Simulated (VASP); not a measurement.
# Ta (Im-3m) in VASP: single point with PBE

Aim: the single point of Ta with PBE.

Program: VASP 6.6.1. These are calculated values, not measurements. Logs are shortened: lines on timing, memory, paths and dates and some standing lists are left out, and cuts for length are marked.

### Step 1. The cell of the first run

The structure is cubic, space group Im-3m (No. 229). Conventional cell: a = 3.319 Å, b = 3.319 Å, c = 3.319 Å, α = 90.00°, β = 90.00°, γ = 90.00°. Ta (site symmetry m-3m) has 14 Ta at 2.87 to 3.32 Å within 3.8 Å.

### Step 2. Single point, PBE

Input file INCAR:

```
PREC = Accurate
ENCUT = 500
EDIFF = 1E-6
ISMEAR = 0
SIGMA = 0.1
LREAL = F
LASPH = T
NELM = 120
ALGO = Normal
ISIF = 2
LWAVE = F
LCHARG = F
GGA = PE
NBANDS = 12
GGA_COMPAT = F
```

Input file KPOINTS:

```
Automatic mesh
0
Gamma
  18 18 18
```

Input file POSCAR:

```
Ta
1.0
   -1.6594574145      1.6594574145      1.6594574145
    1.6594574145     -1.6594574145      1.6594574145
    1.6594574145      1.6594574145     -1.6594574145
Ta
1
Direct
    0.0000000000      0.0000000000      0.0000000000
```

Potentials or basis: VASP PAW PBE potentials, release 64 (Ta_pv).

Launch:

```bash
> cat potpaw_PBE.64/Ta_pv/POTCAR > POTCAR
> mpirun -np 1 vasp_std > vasp.out
```

OUTCAR:

```text
PREC = Accurate
   ENCUT = 500
   EDIFF = 1E-6
   ISMEAR = 0
   LREAL = F
   LASPH = T
   NELM = 120
   ISIF = 2
   GGA = PE

 ion  position               nearest neighbor table
   1  0.000  0.000  0.000-

  LATTYP: Found a body centered cubic cell.
 ALAT       =     3.3189148290

  Lattice vectors:

 A1 = (  -1.6594574145,   1.6594574145,   1.6594574145)
 A2 = (   1.6594574145,  -1.6594574145,   1.6594574145)
 A3 = (   1.6594574145,   1.6594574145,  -1.6594574145)

Analysis of symmetry for initial positions (statically):
=====================================================================
 Subroutine PRICEL returns:
 Original cell was already a primitive cell.

 Routine SETGRP: Setting up the symmetry group for a
 body centered cubic supercell.

 Subroutine GETGRP returns: Found 48 space group operations
 (whereof 48 operations were pure point group operations)
 out of a pool of 48 trial point group operations.

The static configuration has the point symmetry O_h .

Analysis of symmetry for dynamics (positions and initial velocities):
=====================================================================
 Subroutine PRICEL returns:
 Original cell was already a primitive cell.

 Routine SETGRP: Setting up the symmetry group for a
 body centered cubic supercell.

 Subroutine GETGRP returns: Found 48 space group operations
 (whereof 48 operations were pure point group operations)
 out of a pool of 48 trial point group operations.

The dynamic configuration has the point symmetry O_h .

 Subroutine INISYM returns: Found 48 space group operations
 (whereof 48 operations are pure point group operations),
 and found     1 'primitive' translations

----------------------------------------------------------------------------------------

                                     Primitive cell

  volume of cell :      18.2792

  direct lattice vectors                    reciprocal lattice vectors
    -1.659457415  1.659457415  1.659457415     0.000000000  0.301303303  0.301303303
     1.659457415 -1.659457415  1.659457415     0.301303303  0.000000000  0.301303303
     1.659457415  1.659457415 -1.659457415     0.301303303  0.301303303  0.000000000

  length of vectors
     2.874264555  2.874264555  2.874264555     0.426107217  0.426107217  0.426107217

  position of ions in fractional coordinates (direct lattice)
     0.000000000  0.000000000  0.000000000

  ion indices of the primitive-cell ions
   primitive index   ion index
                 1           1

----------------------------------------------------------------------------------------

 KPOINTS: Automatic mesh

Automatic generation of k-mesh.
 Grid dimensions read from file:
 generate k-points for:   18   18   18

 Generating k-lattice:

  Cartesian coordinates                     Fractional coordinates (reciprocal lattice)
     0.000000000  0.016739072  0.016739072     0.055555556  0.000000000  0.000000000
     0.016739072  0.000000000  0.016739072     0.000000000  0.055555556  0.000000000
     0.016739072  0.016739072  0.000000000     0.000000000  0.000000000  0.055555556

  Length of vectors
     0.023672623  0.023672623  0.023672623

  Shift w.r.t. Gamma in fractional coordinates (k-lattice)
     0.000000000  0.000000000  0.000000000

 Subroutine IBZKPT returns following result:
 ===========================================

 Found    195 irreducible k-points:

 Following reciprocal coordinates:
            Coordinates               Weight
  0.000000  0.000000  0.000000      1.000000
  0.055556  0.000000  0.000000     12.000000
  0.111111  0.000000  0.000000     12.000000
  0.166667  0.000000  0.000000     12.000000
  0.222222  0.000000  0.000000     12.000000
  0.277778  0.000000  0.000000     12.000000
[... 16 lines left out ...]
  0.333333  0.111111  0.000000     48.000000
  0.388889  0.111111  0.000000     48.000000
 [... further k-points ...]
   k-points           NKPTS =    195   k-points in BZ     NKDIM =    195   number of bands    NBANDS=     12
   number of dos      NEDOS =    301   number of ions     NIONS =      1
   total plane-waves  NPLWV =  13824
   dimension x,y,z NGX =    24 NGY =   24 NGZ =   24
   dimension x,y,z NGXF=    48 NGYF=   48 NGZF=   48
   ions per type =               1
   NGX,Y,Z   is equivalent  to a cutoff of  13.88, 13.88, 13.88 a.u.
   NGXF,Y,Z  is equivalent  to a cutoff of  27.76, 27.76, 27.76 a.u.
 SYSTEM =  unknown system
   PREC   = accura    normal or accurate (medium, high low for compatibility)
   ISTART =      0    job   : 0-new  1-cont  2-samecut
   ICHARG =      2    charge: 1-file 2-atom 10-const
   ISPIN  =      1    spin polarized calculation?
   LNONCOLLINEAR =      F non collinear calculations
   LSORBIT =      F    spin-orbit coupling
   LASPH  =      T    aspherical Exc in radial PAW
   ENCUT  =  500.0 eV  36.75 Ry    6.06 a.u.   5.24  5.24  5.24*2*pi/ulx,y,z
   NELM   =    120;   NELMIN=  2; NELMDL= -5     # of ELM steps
   EDIFF  = 0.1E-05   stopping-criterion for ELM
   LREAL  =      F    real-space projection
   EDIFFG = 0.1E-04   stopping-criterion for IOM
   NSW    =      0    number of steps for IOM
   IBRION =     -1    ionic relax: 0-MD 1-quasi-New 2-CG
   NFREE  =      0    steps in history (QN), initial steepest desc. (CG)
   ISIF   =      2    stress and relaxation
   ISYM   =      2    0-nonsym 1-usesym 2-fastsym
   POTIM  = 0.5000    time-step for ionic-motion
   TEBEG  =    0.0;   TEEND  =   0.0 temperature during run
   PSTRESS=    0.0 pullay stress
   NELECT =      11.0000    total number of electrons
   NUPDOWN=      -1.0000    fix difference up-down
   EMIN   =  10.00;   EMAX   =-10.00  energy-range for DOS
   EFERMI =   0.00;   METHOD = LEGACY
   ISMEAR =     0;   SIGMA  =   0.10  broadening in eV -4-tet -1-fermi 0-gaus
   EFERMI_NEDOS =   21; number of points for ismear=-14 and -15
   IALGO  =     38    algorithm
   IMIX   =      4    mixing-type and parameters
     AMIX     =   0.40;   BMIX     =  1.00
     AMIX_MAG =   1.60;   BMIX_MAG =  1.00
  volume/ion in A,a.u.               =      18.28       123.35
  Fermi-wavevector in a.u.,A,eV,Ry     =   1.382143  2.611871 25.991468  1.910319
  Thomas-Fermi vector in A             =   2.506862
   LORBIT       =      0    0 simple, 1 ext, 2 COOP (PROOUT), +10 PAW based schemes
   GGA     = PE    functional components
   LHFCALC =     F    Hartree Fock is set to
   AEXX    =    0.0000 exact exchange contribution
   IVDW    =     0    specifies the selected vdW correction
   LEPSILON=     F    determine dielectric tensor
   LRPA    =     F    only Hartree local field effects (RPA)
 non-spin polarized calculation
 Gauss-broadening in eV      SIGMA  =   0.10
  energy-cutoff  :      500.00
  volume of cell :       18.28
 maximum number of plane-waves:       478
 NGX is ok and might be reduce to    24

 number of electron      11.0000001 magnetization

 Free energy of the ion-electron system (eV)
  ---------------------------------------------------
  ext. energy  EPLUGINS =         0.00000000
  ---------------------------------------------------
  free energy    TOTEN  =       -11.81619804 eV

  energy without entropy =      -11.81011102  energy(sigma->0) =      -11.81315453

 E-fermi :   5.3774     XC(G=0): -12.5427

 val. band max:        5.3566251839   @ k =   0.1111   0.1111   0.0000
 cond. band min:       5.3797009762   @ k =   0.3333   0.1667   0.0556
 fundamental gap:      0.0230757922
 Fermi energy:         5.3774062914

 k-point     1 :       0.0000    0.0000    0.0000
  band No.  band energies     occupation
      1     -27.7618      2.00000
      2     -27.7618      2.00000
      3     -27.7618      2.00000
      4      -2.4922      2.00000
      5       6.1024      0.00000
      6       6.1024      0.00000
      7       6.1024      0.00000
      8       9.3233      0.00000
      9       9.3233      0.00000
     10      20.0155      0.00000
     11      20.3084      0.00000
     12      20.3084      0.00000

 k-point     2 :       0.0556    0.0000    0.0000
  band No.  band energies     occupation
      1     -27.7984      2.00000
      2     -27.7731      2.00000
      3     -27.7620      2.00000
      4      -2.3562      2.00000
      5       6.0137      0.00000
      6       6.0775      0.00000
      7       6.2351      0.00000
      8       9.1779      0.00000
      9       9.3235      0.00000
     10      20.0157      0.00000
     11      20.4313      0.00000
     12      20.5472      0.00000

 k-point     3 :       0.1111    0.0000    0.0000
  band No.  band energies     occupation
      1     -27.9028      2.00000
      2     -27.8055      2.00000
      3     -27.7625      2.00000
      4      -1.9620      2.00000
      5       5.7694      0.00000
      6       5.9721      0.00000
      7       6.6291      0.00000
      8       8.8722      0.00000
      9       9.3315      0.00000
     10      20.0151      0.00000
     11      20.7387      0.00000
     12      21.2398      0.00000
[... 286 lines left out ...]
 k-point    23 :       0.3333    0.1111    0.0000
  band No.  band energies     occupation
      1     -28.7341      2.00000
      2     -28.1163      2.00000
      3     -27.8161      2.00000
      4       1.3599      2.00000
      5       4.1167      2.00000
      6       5.4174      0.57123
      7       9.0043      0.00000
      8      10.1552      0.00000
      9      12.1412      0.00000
     10      17.6304      0.00000
     11      18.9846      0.00000
     12      20.0255      0.00000

 k-point    24 :       0.3889    0.1111    0.0000
  band No.  band energies     occupation
      1     -28.8103      2.00000
      2     -28.1541      2.00000
      3     -27.8174      2.00000
      4       1.4391      2.00000
      5       3.9850      2.00000
      6       5.9838      0.00000
      7       9.0692      0.00000
      8      10.3363      0.00000
      9      13.1226      0.00000
     10      16.6500      0.00000
     11      18.2635      0.00000
     12      20.0227      0.00000

 [... further k-points ...]
[... 5 lines left out ...]
  --------------------------------------------------------------------------------------
  -------------------------------------------------------------------------------------
  Total        0.0079335      0.0079335      0.0079335     -0.0000000     -0.0000000      0.0000000
  in kB        0.6953759      0.6953759      0.6953759     -0.0000000     -0.0000000      0.0000000
  external PRESSURE =       0.6953759 kB  Pullay stress =       0.0000000 kB

 VOLUME and BASIS-vectors are now :
 -----------------------------------------------------------------------------
  energy-cutoff  :      500.00
  volume of cell :       18.28
      direct lattice vectors                 reciprocal lattice vectors
    -1.659457415  1.659457415  1.659457415     0.000000000  0.301303303  0.301303303
     1.659457415 -1.659457415  1.659457415     0.301303303  0.000000000  0.301303303
     1.659457415  1.659457415 -1.659457415     0.301303303  0.301303303  0.000000000

 POSITION                                       TOTAL-FORCE (eV/Angst)
 -----------------------------------------------------------------------------------
      0.00000      0.00000      0.00000        -0.000000      0.000000     -0.000000
 -----------------------------------------------------------------------------------
    total drift:                               -0.000000      0.000000      0.000000

  FREE ENERGIE OF THE ION-ELECTRON SYSTEM (eV)
  ---------------------------------------------------
  free  energy   TOTEN  =       -11.8161980442 eV

  energy  without entropy=      -11.8101110194  energy(sigma->0) =      -11.81315453
```

Run time: 31 s. Hardware: 1 thread of Intel Xeon (Emerald Rapids), shared host; peak memory 0.17 GiB.

What came out:

```yaml
Free_energy: -11.8162 eV
Pressure: 0.1 GPa
Band_gap_on_the_k_mesh: zero (an odd number of electrons rules out a gap without spin polarisation)
```

Caveat: spin-orbit coupling is left out, which moves the levels of the heavy elements.

The gap in the log of VASP goes by the Fermi energy; the results here count the filled bands.